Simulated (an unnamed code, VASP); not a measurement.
One calculation of BP, two programs

```
B P
1.0
    -0.01171    2.24339    2.24339
     2.24339   -0.01171    2.24339
     2.24339    2.24339   -0.01171
B P
1 1
Direct
  0.99960 0.99960 0.99960
  0.25040 0.25040 0.25040
```

Change from the starting cell: strained cell.

Alike in both runs: task relaxation of the atoms; functional PBEsol; k mesh 9 × 9 × 9; occupations gaussian, width 0.02 eV; no spin polarisation.

|  | VASP | unnamed code |
| --- | --- | --- |
| version | VASP 6.6.1 | unnamed code |
| potentials or method | VASP PAW PBE potentials, release 64 (B, P), cutoff 450 eV | scalar-relativistic, plane waves, PAW |
| valence electrons in the cell | 8 | 8 |

```tsv
	VASP	unnamed code	unnamed code less VASP
gap on the k mesh at the Fermi level, each at its own relaxed structure (eV)	1.05	1.05	+0.004
```

VASP's potentials were made for PBE, not for PBEsol, and the unnamed code warns of the same on its side. The unnamed code's warnings: stress scf threshold loose.

Time and hardware:

- unnamed code: 2.7 s of wall time on 4 threads of an Arm Neoverse V1, started by `dft run input.yaml --threads 4 --pin off --max-ram 10240MiB --backend cpu --events-out ev --progress --plain --runs-dir out`.

Each time is that of a single run on a host shared with other jobs, which can slow it. The unnamed code's time covers its whole relaxation, of 4 steps. The unnamed code was a development build. These times show the scale of the cost.
